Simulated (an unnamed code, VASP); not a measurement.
# WSe2 in VASP and in the unnamed code

The input INCAR:

```
SYSTEM = WSe2
  PREC = Accurate
  ENCUT = 520
  EDIFF = 1E-6
  ISMEAR = -1
  SIGMA = 0.02
  LREAL = .FALSE.
  LASPH = .TRUE.
  NELM = 100
  ALGO = Normal
  ISIF = 2
  LWAVE = .FALSE.
  LCHARG = .TRUE.
  LDIPOL = .TRUE.
  IDIPOL = 3
  DIPOL = 0.5 0.5 0.288
  GGA = PE
  LELF = .TRUE.
  LVHAR = .TRUE.
  LVACPOTAV = .TRUE.
  NBANDS = 20
```

File KPOINTS:

```
Automatic mesh
0
G
  12 12 1
  0 0 0
```

The input POSCAR:

```
WSe2
1.0
    3.2647059310      0.0000000000      0.0000000000
   -1.6323529655      2.8273182722      0.0000000000
    0.0000000000      0.0000000000     31.2377754424
W Se
1 2
Direct
    0.3333333333      0.6666666667      0.2881127056
    0.6666666667      0.3333333333      0.3418586423
    0.6666666667      0.3333333333      0.2343667689
```

Input for the unnamed code:

```yaml
crystal:
  lattice:
    - [3.264705931, 0.0, 0.0]
    - [-1.6323529655, 2.8273182722, 0.0]
    - [0.0, 0.0, 31.2377754424]
  atoms:
    - { symbol: W, position: [0.3333333333, 0.6666666667, 0.2881127056] }
    - { symbol: Se, position: [0.6666666667, 0.3333333333, 0.3418586423] }
    - { symbol: Se, position: [0.6666666667, 0.3333333333, 0.2343667689] }
  periodic: [true, true, false]
kpoints:
  mp_grid: { grid: [12, 12, 1] }
  band_path:
    path:
      - [0.0, 0.0, 0.0]
      - [0.5, 0.0, 0.0]
      - [0.3333333333, 0.3333333333, 0.0]
      - [0.174479, 0.174479, 0.0]
    npoints: 1
hamiltonian:
  xc: pbe
scf:
  occupations: { method: fermi_dirac, width: 0.02 }
  n_extra_bands: 4
output:
  forces: true
  stress: true
  eigenvalues: true
```

Change from the starting cell: hydrostatic strain -1.5%.

Alike in both runs: task single point; functional PBE; k mesh 12 × 12 × 1; occupations fermi-dirac, width 0.02 eV; no spin polarisation.

```csv
,VASP,unnamed code
version,VASP 6.6.1,unnamed code
potentials or method,"VASP PAW PBE potentials, release 64 (W_sv, Se)","plane waves, PAW"
plane-wave cutoff (eV),520,420
valence electrons in the cell,26,46
```

|  | VASP | unnamed code | unnamed code less VASP |
| --- | --- | --- | --- |
| gap on the k mesh at the Fermi level (eV) | 1.67 | 1.67 | -0.001 |
| rms of the force components (eV/Å) | 0.191 | 0.168 | -0.0236 |

Atom by atom the forces differ by 0.024 eV/Å (rms over components). The functional is the same, so the differences come from potentials, cutoffs and numerics. VASP's potentials hold 26 valence electrons a cell and the unnamed code's 46, so a difference there can come from the potentials and not from the codes.

Spin-orbit coupling is off throughout.

How long it took:

- unnamed code: 5.9 s of wall time on 2 threads of an AMD EPYC 7R13 (Zen 3), started by `dft run input.yaml --threads 2 --pin off --max-ram 20275MiB --backend cpu --events-out ev --progress --plain --runs-dir out`.

Each run was timed once on a host shared with other jobs, which can slow it. A run may also have computed things that aren't shown. The unnamed code was a development build. These times show the scale of the cost.
